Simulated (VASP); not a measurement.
# Mn (Cmce) in VASP: notebook

The runs below take Mn through single point, relaxation of cell and atoms, with PBEsol.

Everything below comes from runs of VASP 6.6.1. Logs are shortened: lines on timing, memory, paths and dates and some standing lists are left out, and cuts for length are marked.

## 1. The cell of the first run

The typed cell holds 4 atoms: a = 4.578 Å, b = 4.578 Å, c = 2.556 Å, α = 90.00°, β = 90.00°, γ = 125.44°.

## 2. Single point, PBEsol

File INCAR:

```
SYSTEM = Mn
PREC = Accurate
ENCUT = 520
EDIFF = 1E-6
ISMEAR = 0
SIGMA = 0.1
LREAL = .FALSE.
LASPH = .TRUE.
NELM = 100
ALGO = Normal
ISIF = 2
LWAVE = .FALSE.
LCHARG = .FALSE.
GGA = PS
NBANDS = 34
```

File KPOINTS:

```
Automatic mesh
0
G
  6 6 6
  0 0 0
```

File POSCAR:

```
Mn
1.0
    2.0978833860     -4.0684783189      0.0000000000
    2.0978833860      4.0684783189      0.0000000000
    0.0000000000      0.0000000000      2.5557016306
Mn
4
Direct
    0.6170612858      0.3829387142      0.5004719817
    0.1170612858      0.8829387142      0.9995280183
    0.3829387142      0.6170612858      0.4995280183
    0.8829387142      0.1170612858      0.0004719817
```

Potentials or basis: VASP PAW PBE potentials, release 64 (Mn_pv).

Launch:

```bash
$ cat potpaw_PBE.64/Mn_pv/POTCAR > POTCAR
$ mpirun -np 1 vasp_std > vasp.out
```

OUTCAR:

```text
SYSTEM = Mn
   PREC = Accurate
   ENCUT = 520
   EDIFF = 1E-6
   ISMEAR = 0
   LREAL = .FALSE.
   LASPH = .TRUE.
   NELM = 100
   ISIF = 2
   GGA = PS

 ion  position               nearest neighbor table
   1  0.617  0.383  0.500-   3 1.91   2 2.46   2 2.46   2 2.46   2 2.46   4 2.51   4 2.51   3 3.01
                             3 3.01   4 3.11   4 3.11   4 3.11   4 3.11
   2  0.117  0.883  1.000-   4 1.91   1 2.46   1 2.46   1 2.46   1 2.46   3 2.51   3 2.51   4 3.01
                             4 3.01   3 3.11   3 3.11   3 3.11   3 3.11
   3  0.383  0.617  0.500-   1 1.91   4 2.46   4 2.46   4 2.46   4 2.46   2 2.51   2 2.51   1 3.01
                             1 3.01   2 3.11   2 3.11   2 3.11   2 3.11
   4  0.883  0.117  0.000-   2 1.91   3 2.46   3 2.46   3 2.46   3 2.46   1 2.51   1 2.51   2 3.01
                             2 3.01   1 3.11   1 3.11   1 3.11   1 3.11

  LATTYP: Found a base centered orthorhombic cell.
 ALAT       =     4.1957667720
 B/A-ratio  =     1.9393252962
 C/A-ratio  =     0.6091143215

  Lattice vectors:

 A1 = (   2.0978833860,  -4.0684783189,   0.0000000000)
 A2 = (   2.0978833860,   4.0684783189,   0.0000000000)
 A3 = (   0.0000000000,   0.0000000000,   2.5557016306)

Analysis of symmetry for initial positions (statically):
=====================================================================
 Subroutine PRICEL returns:
 Original cell was already a primitive cell.

 Routine SETGRP: Setting up the symmetry group for a
 base centered orthorhombic supercell.

 Subroutine GETGRP returns: Found  8 space group operations
 (whereof  4 operations were pure point group operations)
 out of a pool of  8 trial point group operations.

The static configuration has the point symmetry C_2h.
 The point group associated with its full space group is D_2h.

Analysis of symmetry for dynamics (positions and initial velocities):
=====================================================================
 Subroutine PRICEL returns:
 Original cell was already a primitive cell.

 Routine SETGRP: Setting up the symmetry group for a
 base centered orthorhombic supercell.

 Subroutine GETGRP returns: Found  8 space group operations
 (whereof  4 operations were pure point group operations)
 out of a pool of  8 trial point group operations.

The dynamic configuration has the point symmetry C_2h.
 The point group associated with its full space group is D_2h.

 Subroutine INISYM returns: Found  8 space group operations
 (whereof  4 operations are pure point group operations),
 and found     1 'primitive' translations

----------------------------------------------------------------------------------------

                                     Primitive cell

  volume of cell :      43.6268

  direct lattice vectors                    reciprocal lattice vectors
     2.097883386 -4.068478319  0.000000000     0.238335459 -0.122896071  0.000000000
     2.097883386  4.068478319  0.000000000     0.238335459  0.122896071  0.000000000
     0.000000000  0.000000000  2.555701631     0.000000000  0.000000000  0.391281982

  length of vectors
     4.577513575  4.577513575  2.555701631     0.268155245  0.268155245  0.391281982

  position of ions in fractional coordinates (direct lattice)
     0.617061286  0.382938714  0.500471982
     0.117061286  0.882938714  0.999528018
     0.382938714  0.617061286  0.499528018
     0.882938714  0.117061286  0.000471982

  ion indices of the primitive-cell ions
   primitive index   ion index
                 1           1
                 2           2
                 3           3
                 4           4

----------------------------------------------------------------------------------------

 KPOINTS: Automatic mesh

Automatic generation of k-mesh.
 Grid dimensions read from file:
 generate k-points for:    6    6    6

 Generating k-lattice:

  Cartesian coordinates                     Fractional coordinates (reciprocal lattice)
     0.039722577 -0.020482678  0.000000000     0.166666667  0.000000000  0.000000000
[... 45 lines left out ...]
  energy-cutoff  :      520.00
  volume of cell :       43.63
 maximum number of plane-waves:      1194
 NGX is ok and might be reduce to    36
   NGX = 17   NGY = 17   NGZ =  9

 number of electron      52.0000000 magnetization

 Free energy of the ion-electron system (eV)
  ---------------------------------------------------
  ext. energy  EPLUGINS =         0.00000000
  ---------------------------------------------------
  free energy    TOTEN  =       -37.34104850 eV

  energy without entropy =      -37.31695877  energy(sigma->0) =      -37.32900363

 E-fermi :  10.3153     XC(G=0): -14.0105

 val. band max:       10.3057714448   @ k =   0.5000   0.5000   0.0000
 cond. band min:      10.3191277340   @ k =   0.3333   0.1667   0.0000
 fundamental gap:      0.0133562892
 Fermi energy:        10.3153487780

 k-point     1 :       0.0000    0.0000    0.0000
  band No.  band energies     occupation
      1     -38.8186      2.00000
      2     -38.4675      2.00000
      3     -37.9021      2.00000
      4     -37.6805      2.00000
      5     -37.5627      2.00000
      6     -37.3265      2.00000
[... 26 lines left out ...]
     33      12.3726      0.00000
     34      12.4344      0.00000

 k-point     2 :       0.1667    0.0000    0.0000
  band No.  band energies     occupation
      1     -38.7943      2.00000
      2     -38.4903      2.00000
      3     -37.8662      2.00000
      4     -37.6362      2.00000
      5     -37.5475      2.00000
      6     -37.3433      2.00000
[... 26 lines left out ...]
     33      12.2288      0.00000
     34      12.3176      0.00000

 k-point     3 :       0.3333   -0.0000    0.0000
  band No.  band energies     occupation
      1     -38.7285      2.00000
      2     -38.5529      2.00000
      3     -37.7644      2.00000
      4     -37.5175      2.00000
      5     -37.5056      2.00000
      6     -37.4600      2.00000
[... 26 lines left out ...]
     33      11.8685      0.00000
     34      12.1504      0.00000
[... 704 lines left out ...]
 k-point    23 :       0.3333    0.3333    0.1667
  band No.  band energies     occupation
      1     -38.6923      2.00000
      2     -38.5418      2.00000
      3     -37.8026      2.00000
      4     -37.5845      2.00000
      5     -37.5060      2.00000
      6     -37.4972      2.00000
[... 26 lines left out ...]
     33      12.0862      0.00000
     34      12.6675      0.00000

 k-point    24 :       0.5000    0.3333    0.1667
  band No.  band energies     occupation
      1     -38.6583      2.00000
      2     -38.5725      2.00000
      3     -37.8786      2.00000
      4     -37.5644      2.00000
      5     -37.5511      2.00000
      6     -37.5031      2.00000
[... 26 lines left out ...]
     33      12.8359      0.00000
     34      13.0009      0.00000

 [... further k-points ...]

------------------------ aborting loop because EDIFF is reached ----------------------------------------

  FORCE on cell =-STRESS in cart. coord.  units (eV):
  Direction    XX          YY          ZZ          XY          YZ          ZX
  --------------------------------------------------------------------------------------
  -------------------------------------------------------------------------------------
  Total        0.0286492      2.7963274     -0.0454102      0.0000000      0.0000000      0.0000000
  in kB        1.0521302    102.6940067     -1.6676707      0.0000000      0.0000000      0.0000000
  external PRESSURE =      34.0261554 kB  Pullay stress =       0.0000000 kB

 VOLUME and BASIS-vectors are now :
 -----------------------------------------------------------------------------
  energy-cutoff  :      520.00
  volume of cell :       43.63
      direct lattice vectors                 reciprocal lattice vectors
     2.097883386 -4.068478319  0.000000000     0.238335459 -0.122896071  0.000000000
     2.097883386  4.068478319  0.000000000     0.238335459  0.122896071  0.000000000
     0.000000000  0.000000000  2.555701631     0.000000000  0.000000000  0.391281982

 POSITION                                       TOTAL-FORCE (eV/Angst)
 -----------------------------------------------------------------------------------
      2.09788     -0.95252      1.27906         0.000000     -0.799018     -0.000354
      2.09788      3.11596      2.55450         0.000000     -0.799018      0.000354
      2.09788      0.95252      1.27664         0.000000      0.799018      0.000354
      2.09788     -3.11596      0.00121         0.000000      0.799018     -0.000354
 -----------------------------------------------------------------------------------
    total drift:                                0.000000     -0.000000      0.000000

  FREE ENERGIE OF THE ION-ELECTRON SYSTEM (eV)
  ---------------------------------------------------
  free  energy   TOTEN  =       -37.3410484972 eV

  energy  without entropy=      -37.3169587724  energy(sigma->0) =      -37.32900363
```

Wall time 70 s (1 thread of Intel Xeon 8259CL, shared host); peak memory 0.2 GiB.

What came out:

| Property | Result |
| --- | --- |
| Free energy | -37.3410 eV |
| Pressure | 3.4 GPa |
| Largest force | 0.799 eV/Å |
| Band gap on the k mesh | zero (bands 26 and 27 overlap by 1.35 eV) |

Forces in eV/Å, atoms in the order of the input:
```
Mn   0.000 -0.799  0.000
Mn   0.000 -0.799  0.000
Mn   0.000  0.799  0.000
Mn   0.000  0.799  0.000
```

Levels at points of the mesh, in eV from the Fermi level:
| k point | band 24 | band 25 | band 26 | band 27 | band 28 | band 29 |
| --- | --- | --- | --- | --- | --- | --- |
| (0.00, 0.00, 0.00) | -0.87 | -0.70 | -0.31 | -0.07 | 0.56 | 1.01 |
| (0.50, 0.00, 0.00) | -1.38 | -0.16 | -0.16 | -0.06 | -0.06 | 0.55 |
| (0.50, 0.50, 0.00) | -0.76 | -0.57 | -0.50 | -0.20 | -0.01 | 0.32 |
| (0.00, 0.00, 0.50) | -1.35 | -0.87 | -0.87 | 0.80 | 0.80 | 0.86 |
| (0.50, 0.00, 0.50) | -0.28 | -0.19 | -0.19 | 1.47 | 1.47 | 1.59 |
| (0.50, 0.50, 0.50) | -0.95 | -0.29 | -0.29 | 0.15 | 0.15 | 1.53 |

Caveat: the k points lie up to 0.41 Å⁻¹ apart, too coarse for converged energies and pressures of a metal; atoms lie so close that the PAW spheres overlap strongly, which falsifies energies and pressures; the PAW data sets were made with another functional, which shifts forces and pressure a little; the run has no spin polarisation.

## 3. Relaxation of cell and atoms, PBEsol

This run uses another cell than the first one, of 10.93 Å³/atom.

File INCAR:

```
SYSTEM = Mn
PREC = Accurate ; ENCUT = 600
EDIFF = 1E-6 ; ISMEAR = 0
SIGMA = 0.1 ; LREAL = .False.
LASPH = .True. ; NELM = 80
ALGO = Normal ; ISIF = 3
LWAVE = .False. ; LCHARG = .False.
GGA = PS ; IBRION = 2
NSW = 90 ; EDIFFG = -0.04
```

File KPOINTS:

```
Automatic mesh
0
Gamma
  6 6 6
  0 0 0
```

File POSCAR:

```
Mn
1.0
    2.0688369206     -4.0643773811      0.0000000000
    2.0688369206      4.0643773811      0.0000000000
    0.0000000000      0.0000000000      2.5998981690
Mn
4
Direct
    0.6184301908      0.3815698092      0.5239280053
    0.1184301908      0.8815698092      0.9760719947
    0.3815698092      0.6184301908      0.4760719947
    0.8815698092      0.1184301908      0.0239280053
```

Potentials or basis: VASP PAW PBE potentials, release 64 (Mn_pv).

Launch:

```bash
$ cat potpaw_PBE.64/Mn_pv/POTCAR > POTCAR
$ mpirun -np 1 vasp_std > vasp.out
```

Wall time 8.8 min (1 thread of Intel Xeon 8259CL, shared host); peak memory 0.22 GiB.

The run converged. Its results:

```
Free energy                           : -37.3742 eV
Relaxed volume                        : 10.90 Å³/atom
Relaxed cell                          : a = 4.581 Å, b = 4.581 Å, c = 2.563 Å, α = 90.00°, β = 90.00°, γ = 125.84°
Space group after relaxing (to 0.1 Å) : Cmce (No. 64)
Energy gained by relaxing             : 6.6 meV/atom
Ionic steps                           : 11
Pressure after relaxing               : 0.0 GPa
Largest force after relaxing          : 0.015 eV/Å
Band gap on the k mesh                : zero (bands 26 and 27 overlap by 1.24 eV)
```

Forces on the atoms (eV/Å):
```
Mn   0.000  0.008 -0.013
Mn   0.000  0.008  0.013
Mn   0.000 -0.008  0.013
Mn   0.000 -0.008 -0.013
```

Stress tensor (GPa, compression positive):
```
 0.31  0.00  0.00
 0.00  0.08  0.00
 0.00  0.00 -0.26
```

The path:
```
step  energy change (eV)  largest force (eV/Å)  pressure (GPa)  volume (Å³)
   1              0.0000                0.4835            1.65        43.72
   2              0.0115                0.3544           -6.47        44.43
   3             -0.0152                0.0907           -2.02        44.01
   4             -0.0215                0.0787            0.94        43.39
   5             -0.0217                0.0774            0.56        43.48
   6             -0.0231                0.0688            0.02        43.58
   7             -0.0232                0.0684           -0.32        43.61
   8             -0.0243                0.0416            0.08        43.55
   9             -0.0247                0.0522            0.66        43.49
  10             -0.0254                0.0390            0.60        43.51
  11             -0.0265                0.0154            0.04        43.59
```

Final structure:
```yaml
crystal:
  lattice:
    - [2.08513, -4.07859, 0.00000]
    - [2.08513, 4.07859, 0.00000]
    - [0.00000, 0.00000, 2.56295]
  atoms:
    - { symbol: Mn, position: [0.61986, 0.38014, 0.51112] }
    - { symbol: Mn, position: [0.11986, 0.88014, 0.98888] }
    - { symbol: Mn, position: [0.38014, 0.61986, 0.48888] }
    - { symbol: Mn, position: [0.88014, 0.11986, 0.01112] }
```

Levels at points of the mesh, in eV from the Fermi level:
```tsv
k point	band 23	band 24	band 25	band 26	band 27	band 28	band 29	band 30
(0.00, 0.00, 0.00)	-1.12	-0.79	-0.51	-0.10	-0.08	0.39	0.81	1.19
(0.50, 0.00, 0.00)	-1.20	-1.20	-0.28	-0.28	-0.01	-0.01	0.49	0.49
(0.50, 0.50, 0.00)	-0.78	-0.68	-0.68	-0.30	-0.13	0.00	0.09	1.03
(0.00, 0.00, 0.50)	-1.47	-1.47	-0.71	-0.71	0.67	0.67	0.71	0.71
(0.50, 0.00, 0.50)	-0.32	-0.32	-0.23	-0.23	1.36	1.36	1.58	1.58
(0.50, 0.50, 0.50)	-1.01	-1.01	-0.21	-0.21	-0.01	-0.01	1.42	1.42
```

Caveat: the k points lie up to 0.41 Å⁻¹ apart in the final cell, too coarse for converged energies and pressures of a metal; atoms lie so close that the PAW spheres overlap strongly, which falsifies energies and pressures; the PAW data sets were made with another functional, which shifts forces and pressure a little; the run has no spin polarisation. Spin polarisation is off, so any magnetic state and its effect on volume and gap are missing.

## 4. Single point, PBEsol, collinear spin, ferromagnetic start

This run uses another cell than the first one, of 10.93 Å³/atom.

File INCAR:

```
PREC = Accurate
ENCUT = 520
EDIFF = 1E-7
ISMEAR = 0
SIGMA = 0.1
LREAL = F
LASPH = T
NELM = 150
ALGO = Fast
ISIF = 2
LWAVE = F
LCHARG = F
ISPIN = 2
MAGMOM = 0.2 0.2 0.2 0.2
LORBIT = 11
LMAXMIX = 4
GGA = PS
NBANDS = 38
```

File KPOINTS:

```
Automatic mesh
0
Gamma
  6 6 4
```

File POSCAR:

```
Mn
1.0
    2.0688369206     -4.0643773811      0.0000000000
    2.0688369206      4.0643773811      0.0000000000
    0.0000000000      0.0000000000      2.5998981690
Mn
4
Direct
    0.1184301908      0.8815698092      0.0239280053
    0.6184301908      0.3815698092      0.4760719947
    0.8815698092      0.1184301908      0.9760719947
    0.3815698092      0.6184301908      0.5239280053
```

Launch:

```bash
$ cat potpaw_PBE.64/Mn_pv/POTCAR > POTCAR
$ mpirun -np 1 vasp_std > vasp.out
```

Wall time 2.5 min (1 thread of Intel Xeon 8259CL, shared host); peak memory 0.24 GiB.

Results (log left out):

```
Free energy                                           : -37.2796 eV
Pressure                                              : 2.5 GPa
Largest force                                         : 0.598 eV/Å
Band gap on the k mesh                                : zero (filled and empty bands overlap)
Net moment                                            : 0.00 μB per cell
Valence electrons inside the program's atomic spheres : Mn 12.12
```

Forces on the atoms (eV/Å):
```
Mn   0.000 -0.598  0.023
Mn   0.000 -0.598 -0.023
Mn   0.000  0.598 -0.023
Mn   0.000  0.598  0.023
```

Stress tensor (GPa, compression positive):
```
 0.16  0.00  0.00
 0.00  7.52  0.00
 0.00  0.00 -0.06
```

Levels at points of the mesh, in eV from the Fermi level:
Spin up:
| k point | band 24 | band 25 | band 26 | band 27 | band 28 | band 29 |
| --- | --- | --- | --- | --- | --- | --- |
| (0.00, 0.00, 0.00) | -0.71 | -0.54 | -0.24 | -0.03 | 0.54 | 0.84 |
| (0.50, 0.00, 0.00) | -1.11 | -0.42 | -0.42 | 0.18 | 0.18 | 0.47 |
| (0.50, 0.50, 0.00) | -0.72 | -0.65 | -0.38 | 0.03 | 0.14 | 0.17 |
| (0.00, 0.00, 0.50) | -1.42 | -0.75 | -0.75 | 0.78 | 0.78 | 0.78 |
| (0.50, 0.00, 0.50) | -0.34 | -0.23 | -0.23 | 1.40 | 1.40 | 1.56 |
| (0.50, 0.50, 0.50) | -0.92 | -0.29 | -0.29 | 0.09 | 0.09 | 1.50 |
Spin down:
```tsv
k point	band 23	band 24	band 25	band 26	band 27	band 28	band 29	band 30
(0.00, 0.00, 0.00)	-1.18	-0.71	-0.54	-0.24	-0.03	0.54	0.84	1.38
(0.50, 0.00, 0.00)	-1.11	-1.11	-0.42	-0.42	0.18	0.18	0.47	0.47
(0.50, 0.50, 0.00)	-0.74	-0.72	-0.65	-0.38	0.03	0.14	0.17	1.07
(0.00, 0.00, 0.50)	-1.42	-1.42	-0.75	-0.75	0.78	0.78	0.78	0.78
(0.50, 0.00, 0.50)	-0.34	-0.34	-0.23	-0.23	1.40	1.40	1.56	1.56
(0.50, 0.50, 0.50)	-0.92	-0.92	-0.29	-0.29	0.09	0.09	1.50	1.50
```

Caveat: the k points lie up to 0.60 Å⁻¹ apart, too coarse for converged energies and pressures of a metal; atoms lie so close that the PAW spheres overlap strongly, which falsifies energies and pressures; the PAW data sets were made with another functional, which shifts forces and pressure a little.

## 5. Overview

```csv
task,spin,cell,k mesh,cutoff (eV),gap on the mesh (eV),pressure (GPa),largest force (eV/Å)
single point,off,"a = 4.578, b = 4.578, c = 2.556 Å, angles 90.0, 90.0, 125.4°, 4 atoms, atomic positions A",6 × 6 × 6,520,none,3.4,0.80
relaxation of cell and atoms,off,"relaxed from a = 4.561, b = 4.561, c = 2.600 Å, angles 90.0, 90.0, 126.0°, 4 atoms, atomic positions B",6 × 6 × 6,600,none,0.0,0.02
single point,"collinear, ferromagnetic start","a = 4.561, b = 4.561, c = 2.600 Å, angles 90.0, 90.0, 126.0°, 4 atoms, atomic positions B",6 × 6 × 4,520,none,2.5,0.60
```

Alike in all rows: level PBEsol; potentials or basis VASP PAW PBE potentials, release 64 (Mn_pv); smearing gaussian 0.1 eV.

Caveats: all runs use coarse meshes; atoms lie so close that the PAW spheres overlap strongly, which falsifies energies and pressures; the PAW data sets were made with another functional, which shifts forces and pressure a little.

Absolute energies hang on the potentials; compare differences alone.
